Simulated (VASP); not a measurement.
# N (P1) in VASP: notebook

The runs below take N through single point, with PBE.

All numbers are computed with VASP 6.6.1; they aren't measurements. Logs are shortened: lines on timing, memory, paths and dates and some standing lists are left out, and cuts for length are marked.

### 1 The cell of the first run

The typed cell holds 8 atoms: a = 5.743 Å, b = 5.544 Å, c = 5.728 Å, α = 91.29°, β = 89.41°, γ = 89.14°.

### 2 Single point, PBE

File INCAR:

```
  PREC = Accurate
  ENCUT = 520
  EDIFF = 1E-6
  ISMEAR = 0
  SIGMA = 0.1
  LREAL = False
  LASPH = True
  NELM = 120
  ALGO = Normal
  ISIF = 2
  LWAVE = False
  LCHARG = False
  GGA = PE
  NBANDS = 30
  GGA_COMPAT = False
```

File KPOINTS:

```
Automatic mesh
0
Gamma
  3 3 3
```

File POSCAR:

```
N
1.0
    5.7430630300      0.0426845600      0.0296895400
    0.0426845600      5.5432556700     -0.0636518800
    0.0296895400     -0.0636518800      5.7272734800
N
8
Direct
    0.0381207712      0.0797961366      0.0577289328
    0.4538902253      0.9430057596      0.5647457396
    0.5701045720      0.4292464580      0.9314497064
    0.9375343115      0.5706732417      0.4596709886
    0.9414703071      0.9282431523      0.9816263569
    0.5728411633      0.0614534515      0.4497536648
    0.4525666775      0.5387235645      0.0246506949
    0.0588657322      0.4482151737      0.5448222532
```

Potentials or basis: VASP PAW PBE potentials, release 64 (N).

The run is started by

```
cat potpaw_PBE.64/N/POTCAR > POTCAR
mpirun -np 1 vasp_std > vasp.out
```

OUTCAR:

```text
PREC = Accurate
   ENCUT = 520
   EDIFF = 1E-6
   ISMEAR = 0
   LREAL = False
   LASPH = True
   NELM = 120
   ISIF = 2
   GGA = PE

 ion  position               nearest neighbor table
   1  0.038  0.080  0.058-   5 1.10
   2  0.454  0.943  0.565-   6 1.16
   3  0.570  0.429  0.931-   7 1.04
   4  0.938  0.571  0.460-   8 1.09
   5  0.941  0.928  0.982-   1 1.10
   6  0.573  0.061  0.450-   2 1.16
   7  0.453  0.539  0.025-   3 1.04
   8  0.059  0.448  0.545-   4 1.09

  LATTYP: Found a triclinic cell.
 ALAT       =     5.5437854356
 B/A-ratio  =     1.4539786643
 C/A-ratio  =     1.0359885781
 COS(alpha) =     0.0030679856
 COS(beta)  =     0.0150712177
 COS(gamma) =     0.7037936942

  Lattice vectors:

 A1 = (  -0.0426845600,  -5.5432556700,   0.0636518800)
 A2 = (  -0.0129950200,  -5.6069075500,   5.7909253600)
 A3 = (  -5.7430630300,  -0.0426845600,  -0.0296895400)

Analysis of symmetry for initial positions (statically):
=====================================================================
 Subroutine PRICEL returns:
 Original cell was already a primitive cell.

 Routine SETGRP: Setting up the symmetry group for a
 triclinic supercell.

 Subroutine GETGRP returns: Found  1 space group operations
 (whereof  1 operations were pure point group operations)
 out of a pool of  2 trial point group operations.

The static configuration has the point symmetry C_1 .

Analysis of symmetry for dynamics (positions and initial velocities):
=====================================================================
 Subroutine PRICEL returns:
 Original cell was already a primitive cell.

 Routine SETGRP: Setting up the symmetry group for a
 triclinic supercell.

 Subroutine GETGRP returns: Found  1 space group operations
 (whereof  1 operations were pure point group operations)
 out of a pool of  2 trial point group operations.

The dynamic configuration has the point symmetry C_1 .

 Subroutine INISYM returns: Found  1 space group operations
 (whereof  1 operations are pure point group operations),
 and found     1 'primitive' translations

----------------------------------------------------------------------------------------

                                     Primitive cell

[... 93 lines left out ...]
   EDIFFG = 0.1E-04   stopping-criterion for IOM
   NSW    =      0    number of steps for IOM
   IBRION =     -1    ionic relax: 0-MD 1-quasi-New 2-CG
   NFREE  =      0    steps in history (QN), initial steepest desc. (CG)
   ISIF   =      2    stress and relaxation
   ISYM   =      2    0-nonsym 1-usesym 2-fastsym
   POTIM  = 0.5000    time-step for ionic-motion
   TEBEG  =    0.0;   TEEND  =   0.0 temperature during run
   PSTRESS=    0.0 pullay stress
   NELECT =      40.0000    total number of electrons
   NUPDOWN=      -1.0000    fix difference up-down
   EMIN   =  10.00;   EMAX   =-10.00  energy-range for DOS
   EFERMI =   0.00;   METHOD = LEGACY
   ISMEAR =     0;   SIGMA  =   0.10  broadening in eV -4-tet -1-fermi 0-gaus
   EFERMI_NEDOS =   21; number of points for ismear=-14 and -15
   IALGO  =     38    algorithm
   IMIX   =      4    mixing-type and parameters
     AMIX     =   0.40;   BMIX     =  1.00
     AMIX_MAG =   1.60;   BMIX_MAG =  1.00
  volume/ion in A,a.u.               =      22.79       153.77
  Fermi-wavevector in a.u.,A,eV,Ry     =   0.987431  1.865974 13.265954  0.975020
  Thomas-Fermi vector in A             =   2.118885
   LORBIT       =      0    0 simple, 1 ext, 2 COOP (PROOUT), +10 PAW based schemes
   GGA     = PE    functional components
   LHFCALC =     F    Hartree Fock is set to
   AEXX    =    0.0000 exact exchange contribution
   IVDW    =     0    specifies the selected vdW correction
   LEPSILON=     F    determine dielectric tensor
   LRPA    =     F    only Hartree local field effects (RPA)
 non-spin polarized calculation
 Gauss-broadening in eV      SIGMA  =   0.10
  energy-cutoff  :      520.00
  volume of cell :      182.29
 maximum number of plane-waves:      4916
 NGX is ok and might be reduce to    48

 number of electron      39.9999998 magnetization

 Free energy of the ion-electron system (eV)
  ---------------------------------------------------
  ext. energy  EPLUGINS =         0.00000000
  ---------------------------------------------------
  free energy    TOTEN  =       -65.87556312 eV

  energy without entropy =      -65.87556312  energy(sigma->0) =      -65.87556312

 E-fermi :  -6.0546     XC(G=0):  -6.3945

 val. band max:       -6.5058037861   @ k =   0.0000   0.0000   0.0000
 cond. band min:       0.4596456598   @ k =   0.0000   0.0000   0.0000
 fundamental gap:      6.9654494459
 Fermi energy:        -6.0545505555

 k-point     1 :       0.0000    0.0000    0.0000
  band No.  band energies     occupation
      1     -25.9212      2.00000
      2     -25.0468      2.00000
      3     -24.9412      2.00000
      4     -23.9499      2.00000
      5     -10.5393      2.00000
      6     -10.1118      2.00000
[... 451 lines left out ...]
     29       5.2155      0.00000
     30       5.9998      0.00000

------------------------ aborting loop because EDIFF is reached ----------------------------------------

  FORCE on cell =-STRESS in cart. coord.  units (eV):
  Direction    XX          YY          ZZ          XY          YZ          ZX
  --------------------------------------------------------------------------------------
  -------------------------------------------------------------------------------------
  Total        6.4898416      6.0648865      3.1013097     -8.9738727      6.8082610     -1.1445407
  in kB       57.0401393     53.3051489     27.2578511    -78.8726414     59.8387727    -10.0595303
  external PRESSURE =      45.8677131 kB  Pullay stress =       0.0000000 kB

 VOLUME and BASIS-vectors are now :
 -----------------------------------------------------------------------------
  energy-cutoff  :      520.00
  volume of cell :      182.29
      direct lattice vectors                 reciprocal lattice vectors
     5.743063030  0.042684560  0.029689540     0.174137900 -0.001351447 -0.000917731
     0.042684560  5.543255670 -0.063651880    -0.001351447  0.180432914  0.002012304
     0.029689540 -0.063651880  5.727273480    -0.000917731  0.002012304  0.174630273

 POSITION                                       TOTAL-FORCE (eV/Angst)
 -----------------------------------------------------------------------------------
      0.22405      0.44028      0.32668         1.194050      1.706850      0.871579
      2.66374      5.21075      3.18790         3.766544      3.692122     -3.670374
      3.32012      2.34447      5.32427         9.911913     -8.847846     -7.767699
      5.42233      3.17415      2.62417        -2.147606      2.105979     -1.560712
      5.47569      5.12319      5.59091        -1.147688     -1.726980     -0.901039
      3.30584      0.33648      2.58896        -3.813485     -3.696636      3.652927
      2.62285      3.00403      0.12033        -9.941837      8.882696      7.811454
      0.37338      2.45241      3.09356         2.178109     -2.116184      1.563864
 -----------------------------------------------------------------------------------
    total drift:                               -0.000374     -0.000518      0.000196

  FREE ENERGIE OF THE ION-ELECTRON SYSTEM (eV)
  ---------------------------------------------------
  free  energy   TOTEN  =       -65.8755631156 eV

  energy  without entropy=      -65.8755631155  energy(sigma->0) =      -65.87556312
```

Run time: 1.7 min. Hardware: 1 thread of Intel Xeon 8481C, shared host; peak memory 0.29 GiB.

Results:

| Quantity | Value |
| --- | --- |
| Free energy | -65.8756 eV |
| Pressure | 4.6 GPa |
| Largest force | 15.452 eV/Å |
| Band gap on the k mesh | 6.97 eV |

Forces in eV/Å, atoms in the order of the input:
```
N    1.194  1.707  0.872
N    3.767  3.692 -3.670
N    9.912 -8.848 -7.768
N   -2.148  2.106 -1.561
N   -1.148 -1.727 -0.901
N   -3.813 -3.697  3.653
N   -9.942  8.883  7.811
N    2.178 -2.116  1.564
```

Stress tensor (GPa, compression positive):
```
 5.70 -7.89 -1.01
-7.89  5.33  5.98
-1.01  5.98  2.73
```

Levels at points of the mesh, in eV from the valence-band top:
| k point | band 18 | band 19 | band 20 | band 21 | band 22 | band 23 |
| --- | --- | --- | --- | --- | --- | --- |
| (0.00, 0.00, 0.00) | -0.13 | -0.09 | 0.00 | 6.97 | 7.02 | 7.43 |

Caveat: the standard files for N, O and F lose accuracy on very short bonds; the cell stands under pressure; this functional lacks dispersion, which holds the molecules together, so the pressure and a relaxed volume are unreliable; forces of over 1 eV/Å act on the atoms, so gaps and moduli don't describe the material at rest.

### 3 Single point, PBE

File INCAR:

```
ALGO     = Normal         # electronic algorithm
EDIFF    = 1E-6           # SCF threshold, eV
ENCUT    = 520            # plane-wave cutoff, eV
GGA      = PE             # functional
GGA_COMPAT= False        
ISIF     = 2              # what is computed and relaxed
ISMEAR   = 0              # smearing method
LASPH    = True           # aspherical terms in the spheres
LCHARG   = True           # write CHGCAR
LELF     = True           # ELF
LREAL    = False          # projectors in reciprocal space
LVHAR    = True         
LWAVE    = False          # write WAVECAR
NBANDS   = 30             # bands
NELM     = 120            # most SCF steps
PREC     = Accurate       # precision mode
SIGMA    = 0.1            # smearing width, eV
```

File KPOINTS:

```
k-points
0
Gamma
  3 3 3
```

File POSCAR:

```
N
1.0
    5.7430630300      0.0426845600      0.0296895400
    0.0426845600      5.5432556700     -0.0636518800
    0.0296895400     -0.0636518800      5.7272734800
N
8
Direct
    0.0195371715      0.0918086654      0.0371841410
    0.4643726017      0.9414421429      0.5622463402
    0.5817769774      0.4107253324      0.9186912005
    0.9232864547      0.5839193713      0.4579509997
    0.9290835807      0.9201230381      1.0159601279
    0.5902348802      0.0604483243      0.4542903105
    0.4585127209      0.5391244454     -0.0111064623
    0.0442267796      0.4473786794      0.5207104972
```

Potentials or basis: VASP PAW PBE potentials, release 64 (N).

The run is started by

```
cat potpaw_PBE.64/N/POTCAR > POTCAR
mpirun -np 1 vasp_std > vasp.out
```

Run time: 2 min. Hardware: 1 thread of Intel Xeon 8481C, shared host; peak memory 0.29 GiB.

It converged, with:

```
Free energy            : -66.1342 eV
Pressure               : 2.9 GPa
Largest force          : 8.579 eV/Å
Band gap on the k mesh : 6.82 eV
```

Forces in eV/Å, atoms in the order of the input:
```
N    1.356  2.277  0.273
N    4.159  3.903 -3.638
N    5.549 -5.569 -3.100
N   -2.423  2.659 -1.305
N   -1.237 -2.311 -0.342
N   -4.283 -3.888  3.610
N   -5.638  5.635  3.172
N    2.517 -2.705  1.331
```

Stress tensor (GPa, compression positive):
```
 3.29 -6.63  1.25
-6.63  5.42  3.41
 1.25  3.41 -0.03
```

Levels at points of the mesh, in eV from the valence-band top:
```csv
k point,band 17,band 18,band 19,band 20,band 21,band 22,band 23,band 24
"(0.00, 0.00, 0.00)",-1.03,-0.22,-0.17,0.00,6.82,6.87,7.39,7.77
```

Caveat: the standard files for N, O and F lose accuracy on very short bonds; the stress differs along the axes, from -0 to 5 GPa; this functional lacks dispersion, which holds the molecules together, so the pressure and a relaxed volume are unreliable; forces of over 1 eV/Å act on the atoms, so gaps and moduli don't describe the material at rest. A k mesh can miss the band edges.

### 4 Single point, PBE

File INCAR:

```
SYSTEM = N
PREC = Accurate
ENCUT = 520
EDIFF = 1E-6
ISMEAR = 0
SIGMA = 0.1
LREAL = .FALSE.
LASPH = .TRUE.
NELM = 120
ALGO = Normal
ISIF = 2
LWAVE = .FALSE.
LCHARG = .TRUE.
GGA = PE
LELF = .TRUE.
LVHAR = .TRUE.
NBANDS = 30
GGA_COMPAT = .FALSE.
```

File KPOINTS:

```
Automatic mesh
0
G
  3 3 3
  0 0 0
```

File POSCAR:

```
N
1.0
    5.7430630300      0.0426845600      0.0296895400
    0.0426845600      5.5432556700     -0.0636518800
    0.0296895400     -0.0636518800      5.7272734800
N
8
Direct
    0.0130361057      0.0904281186      0.0057912170
    0.4672035007      0.9448677433      0.5552994042
    0.5900845139      0.3869324989      0.9173062298
    0.9212514693      0.5955983409      0.4693199009
    0.9132922568      0.9206922082      1.0294084233
    0.5999992523      0.0531050034      0.4476900816
    0.4658893050      0.5433060276     -0.0462594619
    0.0414632466      0.4438136846      0.5016908239
```

The run is started by

```
cat potpaw_PBE.64/N/POTCAR > POTCAR
mpirun -np 1 vasp_std > vasp.out
```

It took 93 s on 1 thread of Intel Xeon 8481C, shared host; peak memory 0.29 GiB.

It converged, with:

* Free energy: -66.3612 eV
* Pressure: -1.8 GPa
* Largest force: 5.914 eV/Å
* Band gap on the k mesh: 6.63 eV

Forces in eV/Å, atoms in the order of the input:
```
N   -0.376 -0.871  0.140
N    3.791  3.102 -3.179
N   -1.543  1.845  0.405
N   -1.126  1.392 -0.313
N    0.592  0.787 -0.210
N   -3.970 -3.048  3.151
N    1.374 -1.731 -0.328
N    1.258 -1.476  0.334
```

Stress tensor (GPa, compression positive):
```
-2.30 -2.59  2.56
-2.59 -1.79  1.20
 2.56  1.20 -1.16
```

Levels at points of the mesh, in eV from the valence-band top:
| k point | band 17 | band 18 | band 19 | band 20 | band 21 | band 22 | band 23 | band 24 |
| --- | --- | --- | --- | --- | --- | --- | --- | --- |
| (0.00, 0.00, 0.00) | -1.09 | -0.29 | -0.18 | 0.00 | 6.63 | 6.75 | 7.16 | 7.41 |

Caveat: the standard files for N, O and F lose accuracy on very short bonds; this functional lacks dispersion, which holds the molecules together, so the pressure and a relaxed volume are unreliable; forces of over 1 eV/Å act on the atoms, so gaps and moduli don't describe the material at rest. A k mesh can miss the band edges.

### 5 The runs side by side

| cell | gap on the mesh (eV) | pressure (GPa) | largest force (eV/Å) |
| --- | --- | --- | --- |
| as given, atomic positions A | 6.97 | 4.6 | 15.45 |
| as given, atomic positions B | 6.82 | 2.9 | 8.58 |
| as given, atomic positions C | 6.63 | -1.8 | 5.91 |

Alike in all rows: task single point; level PBE; potentials or basis VASP PAW PBE potentials, release 64 (N); no spin polarisation; k mesh 3 × 3 × 3; cutoff (eV) 520; smearing gaussian 0.1 eV.

Caveats: the standard files for N, O and F lose accuracy on very short bonds; this functional lacks dispersion, which holds the molecules together, so the pressure and a relaxed volume are unreliable; forces of over 1 eV/Å act on the atoms, so gaps and moduli don't describe the material at rest; the cell stands under pressure (at least some runs); the stress differs along the axes, from -0 to 5 GPa (at least some runs).

Absolute energies hang on the potentials; compare differences alone.
